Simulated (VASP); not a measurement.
A run of VASP 6.6.1 is set up as follows.

Contents of INCAR:

```
SYSTEM = AlCo
PREC     = Accurate       ! precision mode
ENCUT    = 520            ! plane-wave cutoff, eV
EDIFF    = 1E-6           ! SCF threshold, eV
ISMEAR   = -1             ! smearing method
SIGMA    = 0.05           ! smearing width, eV
LREAL    = .FALSE.        ! projectors in reciprocal space
LASPH    = .TRUE.         ! aspherical terms in the spheres
NELM     = 100            ! most SCF steps
ALGO     = Normal         ! electronic algorithm
ISIF     = 2              ! what is computed and relaxed
LWAVE    = .FALSE.        ! write WAVECAR
LCHARG   = .FALSE.        ! write CHGCAR
LDIPOL   = .TRUE.       
IDIPOL   = 3            
DIPOL    = 0.5 0.5 0.500
NBANDS   = 27             ! bands
```

Contents of KPOINTS:

```
Automatic mesh
0
G
  15 10 1
  0 0 0
```

Contents of POSCAR:

```
AlCo
1.0
    2.7937509608      0.0000000000      0.0000000000
    0.0000000000      3.9509604987      0.0000000000
    0.0000000000      0.0000000000     19.9510000000
Co Al
3 3
Direct
    0.7500000000      0.2500000000      0.4051714870
    0.7500000000      0.7500000000      0.4999999961
    0.7500000000      0.2500000000      0.5948285155
    0.2500000000      0.7500000000      0.3967528424
    0.2500000000      0.2500000000      0.4999999967
    0.2500000000      0.7500000000      0.6032471622
```

Potentials or basis: VASP PAW LDA potentials, release 64 (Co, Al).

Command:

```sh
$ cat potpaw_LDA.64/Co/POTCAR potpaw_LDA.64/Al/POTCAR > POTCAR
$ mpirun -np 1 vasp_std > vasp.out
```

Q: Predict the largest force.

A: 0.033 eV/Å.

Q: Estimate the band gap on the k mesh.

A: Zero (bands 18 and 19 overlap by 1.07 eV).

Forces on the atoms (eV/Å):
```
Co   0.000  0.000 -0.033
Co   0.000  0.000  0.000
Co   0.000  0.000  0.033
Al   0.000  0.000  0.001
Al   0.000  0.000  0.000
Al   0.000  0.000 -0.001
```

Caveat: the run has no spin polarisation. Spin polarisation is off, so any magnetic state and its effect on volume and gap are missing.

Run time: a run of the LDA single point behind this (6 atoms in its input) took 4 min of wall time on one MPI rank of AMD EPYC 9R45 (Zen 5). The host was shared with other jobs, which can slow a run.
